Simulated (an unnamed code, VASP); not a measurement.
## Nb: VASP beside the unnamed code

```
CELL_PARAMETERS angstrom
-1.65228 1.65228 1.65228
1.65228 -1.65228 1.65228
1.65228 1.65228 -1.65228
ATOMIC_POSITIONS crystal
Nb 0.00000 0.00000 0.00000
```

Alike in both runs: functional r2SCAN; k mesh 18 × 18 × 18; occupations gaussian, width 0.1 eV; no spin polarisation.

The unnamed code relaxed the structure, and its values are those at the end. VASP's run is a single point on that final structure, the one shown.

|  | VASP | unnamed code |
| --- | --- | --- |
| version | VASP 6.6.1 | unnamed code |
| potentials or method | VASP PAW PBE potentials, release 64 (Nb_sv) | scalar-relativistic, plane waves, PAW |
| plane-wave cutoff (eV) | 520 | 500 |
| valence electrons in the cell | 13 | 13 |

|  | VASP | unnamed code | unnamed code less VASP |
| --- | --- | --- | --- |
| gap on the k mesh at the Fermi level (eV) | none | none | - |
| pressure (GPa) | -0.2 | 0.0 | +0.17 |

VASP's potentials were made for PBE, not for r2SCAN. A gap of «none» marks a metal or a gap that the smearing closes. With one functional, cell and mesh, what is left measures potentials, basis and numerics.

Time and hardware:

|  | VASP | unnamed code |
| --- | --- | --- |
| wall time | not given | 50 s |
| run on | 1 core | 1 thread |
| processor | Intel Xeon 8259CL | not recorded |
| launch command | `mpirun -np 1 vasp_std > vasp.out` | `dft run input.yaml --threads 1 --pin off --max-ram 1331MiB --backend cpu --events-out ev --progress --plain --runs-dir out` |

Each time is that of a single run on a shared host, so it is rough. The unnamed code's time covers its whole relaxation, of 5 steps. The unnamed code was a development build. These times show the scale of the cost.
